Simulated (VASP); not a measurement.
Write the native input for VASP 6.6.1 that does the following.

| Quantity | Value |
| --- | --- |
| Task | single point |
| Functional | PBE |
| Potentials or basis | VASP PAW PBE potentials, release 64 (In_d, Sb, N) |
| Cutoff | 600 eV |
| k mesh | 4 × 4 × 4 |
| Occupations | gaussian, width 0.15 eV |
| Spin | no spin polarisation |
| Dipole correction | no |
| Further INCAR settings | ALGO = Normal; EDIFF = 1e-06; NBANDS = 32 |

The structure of In2SbN3 lies in POSCAR:

```
In2SbN3
1.0
   -1.7215640708      2.4040990083      5.0735070385
    1.7215640708     -2.4040990083      5.0735070385
    1.7215640708      2.4040990083     -5.0735070385
In Sb N
2 1 3
Direct
    0.1683680663      0.6683680663      0.5000000000
    0.8316319337      0.3316319337      0.5000000000
    0.5000000000      0.0000000000      0.5000000000
    0.0000000000      0.0000000000      0.0000000000
    0.6708924863      0.6708924863      0.0000000000
    0.3291075137      0.3291075137      0.0000000000
```

The cell was generated, and may not be a known phase.

These files were run (other wordings do the same):

INCAR

```
SYSTEM = In2SbN3
PREC     = Accurate       ! precision mode
ENCUT    = 600            ! plane-wave cutoff, eV
EDIFF    = 1E-6           ! SCF threshold, eV
ISMEAR   = 0              ! smearing method
SIGMA    = 0.15           ! smearing width, eV
LREAL    = .False.        ! projectors in reciprocal space
LASPH    = .True.         ! aspherical terms in the spheres
NELM     = 120            ! most SCF steps
ALGO     = Normal         ! electronic algorithm
ISIF     = 2              ! what is computed and relaxed
LWAVE    = .False.        ! write WAVECAR
LCHARG   = .False.        ! write CHGCAR
GGA      = PE             ! functional
NBANDS   = 32             ! bands
GGA_COMPAT= .False.
```

KPOINTS

```
Automatic mesh
0
Gamma
  4 4 4
  0 0 0
```

Potentials or basis: VASP PAW PBE potentials, release 64 (In_d, Sb, N).

The run is started by

```sh
$ cat potpaw_PBE.64/In_d/POTCAR potpaw_PBE.64/Sb/POTCAR potpaw_PBE.64/N/POTCAR > POTCAR
$ mpirun -np 1 vasp_std > vasp.out
```

It gave:

The pressure is -0.5 GPa and the largest force is 0.029 eV/Å. The band gap on the k mesh is zero (bands 23 and 24 overlap by 0.91 eV).

Caveat: the k points lie up to 0.48 Å⁻¹ apart, too coarse for converged energies and pressures of a metal; spin-orbit coupling is left out, which moves the levels of the heavy elements.

Run time: 95 s on 1 thread of Intel Xeon 8481C (shared host), peak memory 0.35 GiB.
